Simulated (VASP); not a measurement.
# NiO (Fm-3m) in VASP: a series of runs

NiO is run at these levels: PBE; tasks: single point.

Program: VASP 6.6.1. These are calculated values, not measurements. Logs are shortened: lines on timing, memory, paths and dates and some standing lists are left out, and cuts for length are marked.

**Experimental background.**

From “Local correlations, non-local screening, multiplets, and band formation in NiO”, 2012, arxiv:1210.6675, for a bulk crystal of NiO: band gap 4.3 eV.

How close the calculation comes is told below.

### 1 The cell of the first run

It takes space group Fm-3m (No. 225, cubic). The conventional cell has a = 4.159 Å, b = 4.159 Å, c = 4.159 Å, α = 90.00°, β = 90.00°, γ = 90.00°. Within 2.8 Å of Ni (site symmetry m-3m) lie 6 O at 2.08 Å. Within 2.8 Å of O (site symmetry m-3m) lie 6 Ni at 2.08 Å.

### 2 Single point, PBE

The input, INCAR:

```
PREC = Accurate
ENCUT = 520
EDIFF = 1E-6
ISMEAR = 0
SIGMA = 0.05
LREAL = F
LASPH = T
NELM = 60
ALGO = Normal
ISIF = 2
LWAVE = F
LCHARG = T
GGA = PE
LELF = T
LVHAR = T
NBANDS = 15
```

The input, KPOINTS:

```
Automatic mesh
0
Gamma
  14 14 14
```

The input, POSCAR:

```
NiO
1.0
    0.0000000000      2.0796301279      2.0796301279
    2.0796301279      0.0000000000      2.0796301279
    2.0796301279      2.0796301279      0.0000000000
Ni O
1 1
Direct
    0.0000000000      0.0000000000      0.0000000000
    0.5000000000      0.5000000000      0.5000000000
```

Potentials or basis: VASP PAW PBE potentials, release 64 (Ni, O).

Run with:

```bash
cat potpaw_PBE.64/Ni/POTCAR potpaw_PBE.64/O/POTCAR > POTCAR
mpirun -np 1 vasp_std > vasp.out
```

OUTCAR:

```text
PREC = Accurate
   ENCUT = 520
   EDIFF = 1E-6
   ISMEAR = 0
   LREAL = F
   LASPH = T
   NELM = 60
   ISIF = 2
   GGA = PE

 ion  position               nearest neighbor table
   1  0.000  0.000  0.000-   2 2.08   2 2.08   2 2.08   2 2.08   2 2.08   2 2.08
   2  0.500  0.500  0.500-   1 2.08   1 2.08   1 2.08   1 2.08   1 2.08   1 2.08

  LATTYP: Found a face centered cubic cell.
 ALAT       =     4.1592602558

  Lattice vectors:

 A1 = (   0.0000000000,   2.0796301279,   2.0796301279)
 A2 = (   2.0796301279,   0.0000000000,   2.0796301279)
 A3 = (   2.0796301279,   2.0796301279,   0.0000000000)

Analysis of symmetry for initial positions (statically):
=====================================================================
 Subroutine PRICEL returns:
 Original cell was already a primitive cell.

 Routine SETGRP: Setting up the symmetry group for a
 face centered cubic supercell.

 Subroutine GETGRP returns: Found 48 space group operations
 (whereof 48 operations were pure point group operations)
 out of a pool of 48 trial point group operations.

The static configuration has the point symmetry O_h .

Analysis of symmetry for dynamics (positions and initial velocities):
=====================================================================
 Subroutine PRICEL returns:
 Original cell was already a primitive cell.

 Routine SETGRP: Setting up the symmetry group for a
 face centered cubic supercell.

 Subroutine GETGRP returns: Found 48 space group operations
 (whereof 48 operations were pure point group operations)
 out of a pool of 48 trial point group operations.

The dynamic configuration has the point symmetry O_h .

 Subroutine INISYM returns: Found 48 space group operations
 (whereof 48 operations are pure point group operations),
 and found     1 'primitive' translations

----------------------------------------------------------------------------------------

                                     Primitive cell

  volume of cell :      17.9882

  direct lattice vectors                    reciprocal lattice vectors
     0.000000000  2.079630128  2.079630128    -0.240427369  0.240427369  0.240427369
     2.079630128  0.000000000  2.079630128     0.240427369 -0.240427369  0.240427369
     2.079630128  2.079630128  0.000000000     0.240427369  0.240427369 -0.240427369

  length of vectors
     2.941041132  2.941041132  2.941041132     0.416432419  0.416432419  0.416432419

  position of ions in fractional coordinates (direct lattice)
     0.000000000  0.000000000  0.000000000
     0.500000000  0.500000000  0.500000000

  ion indices of the primitive-cell ions
   primitive index   ion index
                 1           1
                 2           2

----------------------------------------------------------------------------------------

 KPOINTS: Automatic mesh

Automatic generation of k-mesh.
 Grid dimensions read from file:
 generate k-points for:   14   14   14

 Generating k-lattice:

  Cartesian coordinates                     Fractional coordinates (reciprocal lattice)
    -0.017173383  0.017173383  0.017173383     0.071428571  0.000000000  0.000000000
     0.017173383 -0.017173383  0.017173383     0.000000000  0.071428571  0.000000000
     0.017173383  0.017173383 -0.017173383     0.000000000  0.000000000  0.071428571

  Length of vectors
     0.029745173  0.029745173  0.029745173

  Shift w.r.t. Gamma in fractional coordinates (k-lattice)
     0.000000000  0.000000000  0.000000000

 Subroutine IBZKPT returns following result:
 ===========================================

 Found    104 irreducible k-points:

 Following reciprocal coordinates:
            Coordinates               Weight
  0.000000  0.000000  0.000000      1.000000
  0.071429  0.000000  0.000000      8.000000
  0.142857  0.000000  0.000000      8.000000
  0.214286  0.000000  0.000000      8.000000
  0.285714  0.000000  0.000000      8.000000
  0.357143  0.000000  0.000000      8.000000
[... 16 lines left out ...]
  0.214286  0.142857  0.000000     24.000000
  0.285714  0.142857  0.000000     24.000000
 [... further k-points ...]
   k-points           NKPTS =    104   k-points in BZ     NKDIM =    104   number of bands    NBANDS=     15
   number of dos      NEDOS =    301   number of ions     NIONS =      2
   total plane-waves  NPLWV =  13824
   dimension x,y,z NGX =    24 NGY =   24 NGZ =   24
   dimension x,y,z NGXF=    48 NGYF=   48 NGZF=   48
   ions per type =               1   1
   NGX,Y,Z   is equivalent  to a cutoff of  13.57, 13.57, 13.57 a.u.
   NGXF,Y,Z  is equivalent  to a cutoff of  27.13, 27.13, 27.13 a.u.
 SYSTEM =  unknown system
   PREC   = accura    normal or accurate (medium, high low for compatibility)
   ISTART =      0    job   : 0-new  1-cont  2-samecut
   ICHARG =      2    charge: 1-file 2-atom 10-const
   ISPIN  =      1    spin polarized calculation?
   LNONCOLLINEAR =      F non collinear calculations
   LSORBIT =      F    spin-orbit coupling
   LASPH  =      T    aspherical Exc in radial PAW
   ENCUT  =  520.0 eV  38.22 Ry    6.18 a.u.   5.47  5.47  5.47*2*pi/ulx,y,z
   NELM   =     60;   NELMIN=  2; NELMDL= -5     # of ELM steps
   EDIFF  = 0.1E-05   stopping-criterion for ELM
   LREAL  =      F    real-space projection
   EDIFFG = 0.1E-04   stopping-criterion for IOM
   NSW    =      0    number of steps for IOM
   IBRION =     -1    ionic relax: 0-MD 1-quasi-New 2-CG
   NFREE  =      0    steps in history (QN), initial steepest desc. (CG)
   ISIF   =      2    stress and relaxation
   ISYM   =      2    0-nonsym 1-usesym 2-fastsym
   POTIM  = 0.5000    time-step for ionic-motion
   TEBEG  =    0.0;   TEEND  =   0.0 temperature during run
   PSTRESS=    0.0 pullay stress
   NELECT =      16.0000    total number of electrons
   NUPDOWN=      -1.0000    fix difference up-down
   EMIN   =  10.00;   EMAX   =-10.00  energy-range for DOS
   EFERMI =   0.00;   METHOD = LEGACY
   ISMEAR =     0;   SIGMA  =   0.05  broadening in eV -4-tet -1-fermi 0-gaus
   EFERMI_NEDOS =   21; number of points for ismear=-14 and -15
   IALGO  =     38    algorithm
   IMIX   =      4    mixing-type and parameters
     AMIX     =   0.40;   BMIX     =  1.00
     AMIX_MAG =   1.60;   BMIX_MAG =  1.00
  volume/ion in A,a.u.               =       8.99        60.70
  Fermi-wavevector in a.u.,A,eV,Ry     =   1.574413  2.975210 33.725808  2.478777
  Thomas-Fermi vector in A             =   2.675551
   LORBIT       =      0    0 simple, 1 ext, 2 COOP (PROOUT), +10 PAW based schemes
   GGA     = PE    functional components
   LHFCALC =     F    Hartree Fock is set to
   AEXX    =    0.0000 exact exchange contribution
   IVDW    =     0    specifies the selected vdW correction
   LEPSILON=     F    determine dielectric tensor
   LRPA    =     F    only Hartree local field effects (RPA)
 non-spin polarized calculation
 Gauss-broadening in eV      SIGMA  =   0.05
  energy-cutoff  :      520.00
  volume of cell :       17.99
 maximum number of plane-waves:       531
 NGX is ok and might be reduce to    24
   NGX = 11   NGY = 11   NGZ = 11

 number of electron      15.9999996 magnetization

 Free energy of the ion-electron system (eV)
  ---------------------------------------------------
  ext. energy  EPLUGINS =         0.00000000
  ---------------------------------------------------
  free energy    TOTEN  =       -11.38010002 eV

  energy without entropy =      -11.37694630  energy(sigma->0) =      -11.37852316

 E-fermi :   8.0174     XC(G=0): -12.7589

 val. band max:        8.0056933298   @ k =   0.2857   0.0714   0.0000
 cond. band min:       8.0174565230   @ k =  -0.3571   0.2857   0.1429
 fundamental gap:      0.0117631932
 Fermi energy:         8.0173802425

 k-point     1 :       0.0000    0.0000    0.0000
  band No.  band energies     occupation
      1     -12.5118      2.00000
      2       4.8955      2.00000
      3       4.8955      2.00000
      4       4.8955      2.00000
      5       6.1559      2.00000
      6       6.1559      2.00000
      7       6.1559      2.00000
      8       6.4885      2.00000
      9       6.4885      2.00000
     10       9.7614      0.00000
     11      25.9426      0.00000
     12      27.2531      0.00000
     13      27.2531      0.00000
     14      27.2531      0.00000
     15      30.8642      0.00000

 k-point     2 :       0.0714    0.0000    0.0000
  band No.  band energies     occupation
      1     -12.4531      2.00000
      2       4.4263      2.00000
      3       4.6239      2.00000
      4       4.6239      2.00000
      5       6.2133      2.00000
      6       6.2134      2.00000
      7       6.2876      2.00000
      8       6.7640      2.00000
      9       6.7640      2.00000
     10      10.1229      0.00000
     11      24.7079      0.00000
     12      27.0823      0.00000
     13      27.0823      0.00000
     14      27.9219      0.00000
     15      30.3682      0.00000

 k-point     3 :       0.1429    0.0000    0.0000
  band No.  band energies     occupation
      1     -12.2845      2.00000
      2       3.4545      2.00000
      3       4.1092      2.00000
      4       4.1092      2.00000
      5       6.3295      2.00000
      6       6.3295      2.00000
      7       6.4761      2.00000
      8       7.3375      2.00000
      9       7.3375      2.00000
     10      10.9765      0.00000
     11      22.9060      0.00000
     12      26.3981      0.00000
     13      26.3981      0.00000
     14      28.3818      0.00000
     15      29.9804      0.00000
[... 343 lines left out ...]
 k-point    23 :       0.2143    0.1429    0.0000
  band No.  band energies     occupation
      1     -12.0384      2.00000
      2       2.3240      2.00000
      3       3.9496      2.00000
      4       4.0418      2.00000
      5       5.9723      2.00000
      6       6.6280      2.00000
      7       6.9087      2.00000
      8       7.0895      2.00000
      9       7.7459      2.00000
     10      12.3331      0.00000
     11      22.2611      0.00000
     12      23.9364      0.00000
     13      25.2090      0.00000
     14      26.1131      0.00000
     15      32.3084      0.00000

 k-point    24 :       0.2857    0.1429    0.0000
  band No.  band energies     occupation
      1     -11.7913      2.00000
      2       1.6821      2.00000
      3       3.3784      2.00000
      4       3.6307      2.00000
      5       6.1098      2.00000
      6       6.7755      2.00000
      7       7.0342      2.00000
      8       7.5372      2.00000
      9       8.2095      0.00000
     10      13.1966      0.00000
     11      20.7894      0.00000
     12      22.7345      0.00000
     13      24.5759      0.00000
     14      26.9419      0.00000
     15      32.5794      0.00000

 [... further k-points ...]

------------------------ aborting loop because EDIFF is reached ----------------------------------------

  FORCE on cell =-STRESS in cart. coord.  units (eV):
  Direction    XX          YY          ZZ          XY          YZ          ZX
  --------------------------------------------------------------------------------------
  -------------------------------------------------------------------------------------
  Total        0.0227956      0.0227956      0.0227956      0.0000000      0.0000000      0.0000000
  in kB        2.0303622      2.0303622      2.0303622      0.0000000      0.0000000      0.0000000
  external PRESSURE =       2.0303622 kB  Pullay stress =       0.0000000 kB

 VOLUME and BASIS-vectors are now :
 -----------------------------------------------------------------------------
  energy-cutoff  :      520.00
  volume of cell :       17.99
      direct lattice vectors                 reciprocal lattice vectors
     0.000000000  2.079630128  2.079630128    -0.240427369  0.240427369  0.240427369
     2.079630128  0.000000000  2.079630128     0.240427369 -0.240427369  0.240427369
     2.079630128  2.079630128  0.000000000     0.240427369  0.240427369 -0.240427369

 POSITION                                       TOTAL-FORCE (eV/Angst)
 -----------------------------------------------------------------------------------
      0.00000      0.00000      0.00000        -0.000000     -0.000000     -0.000000
      2.07963      2.07963      2.07963         0.000000      0.000000      0.000000
 -----------------------------------------------------------------------------------
    total drift:                                0.000000     -0.000000     -0.000000

  FREE ENERGIE OF THE ION-ELECTRON SYSTEM (eV)
  ---------------------------------------------------
  free  energy   TOTEN  =       -11.3801000201 eV

  energy  without entropy=      -11.3769462963  energy(sigma->0) =      -11.37852316
```

Run time: 22 s. Hardware: 1 thread of Intel Xeon Platinum 8488C (Sapphire Rapids), shared host; peak memory 0.15 GiB.

What came out:

| Item | Value |
| --- | --- |
| Free energy | -11.3801 eV |
| Pressure | 0.2 GPa |
| Band gap on the k mesh | zero (band 8 reaches 9.36 eV, above the bottom of band 9 at 6.49 eV) |

Levels at points of the mesh, in eV from the Fermi level:
```csv
k point,band 6,band 7,band 8,band 9,band 10,band 11
"(0.00, 0.00, 0.00)",-1.86,-1.86,-1.53,-1.53,1.74,17.93
"(0.50, 0.00, 0.00)",-1.02,-0.64,1.34,1.34,5.73,10.22
"(0.50, 0.50, 0.00)",-1.13,-0.75,-0.75,-0.59,6.55,10.67
```

Caveat: the run has no spin polarisation; semilocal functionals often make such compounds metallic where correlation or magnetic order opens a gap, which also shifts bond lengths.

(Continued in part 2 of 2.)
